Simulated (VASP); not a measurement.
# Tl3F2: single point with PBE

Tl3F2:

```
Tl F
1.0
     1.83827    1.06132   10.29505
    -1.83827    1.06132   10.29505
     0.00000   -2.12265   10.29505
Tl F
3 2
Direct
  0.00000 0.00000 0.00000
  0.21580 0.21580 0.21580
  0.78420 0.78420 0.78420
  0.39274 0.39274 0.39274
  0.60726 0.60726 0.60726
```

```json
{
 "Program": "VASP 6.6.1",
 "Task": "single point",
 "Functional": "PBE",
 "Potentials or basis": "VASP PAW PBE potentials, release 64 (Tl_d, F)",
 "Cutoff": "520 eV",
 "k mesh": "6 × 6 × 6",
 "Occupations": "gaussian, width 0.1 eV",
 "Spin": "no spin polarisation",
 "Dipole correction": "no",
 "Further INCAR settings": "ALGO = Normal; EDIFF = 1e-07; NBANDS = 34"
}
```

| Item | Value |
| --- | --- |
| Pressure | -0.2 GPa |
| Largest force | 0.037 eV/Å |
| Band gap on the k mesh | zero (an odd number of electrons rules out a gap without spin polarisation) |

Forces on the atoms (eV/Å):
```
Tl   0.000  0.000  0.000
Tl   0.000  0.000 -0.037
Tl   0.000  0.000  0.037
F    0.000  0.000 -0.006
F    0.000  0.000  0.006
```

Stress tensor (GPa, compression positive):
```
-0.24  0.00  0.00
 0.00 -0.24  0.00
 0.00  0.00 -0.02
```

Levels at points of the mesh, in eV from the Fermi level:
| k point | band 22 | band 23 | band 24 | band 25 | band 26 | band 27 | band 28 | band 29 | band 30 | band 31 |
| --- | --- | --- | --- | --- | --- | --- | --- | --- | --- | --- |
| (0.00, 0.00, 0.00) | -4.28 | -4.19 | -4.19 | -4.04 | -3.57 | 0.67 | 1.64 | 6.71 | 7.09 | 7.09 |
| (0.50, 0.00, 0.00) | -4.64 | -4.50 | -4.32 | -3.64 | -2.75 | -1.00 | 0.08 | 0.75 | 3.26 | 4.27 |
| (0.50, 0.50, 0.00) | -4.51 | -4.46 | -4.31 | -4.19 | -2.50 | -0.81 | -0.53 | 1.20 | 3.29 | 4.26 |
| (0.50, 0.50, 0.50) | -4.28 | -4.28 | -4.19 | -4.19 | -2.80 | -0.51 | 3.91 | 4.39 | 6.90 | 6.90 |

Run time: 7.6 min on 1 thread of Intel(R) Xeon(R) 6975P-C (Granite Rapids) (shared host), peak memory 0.93 GiB.

Caveat: spin-orbit coupling is left out, which moves the levels of the heavy elements.
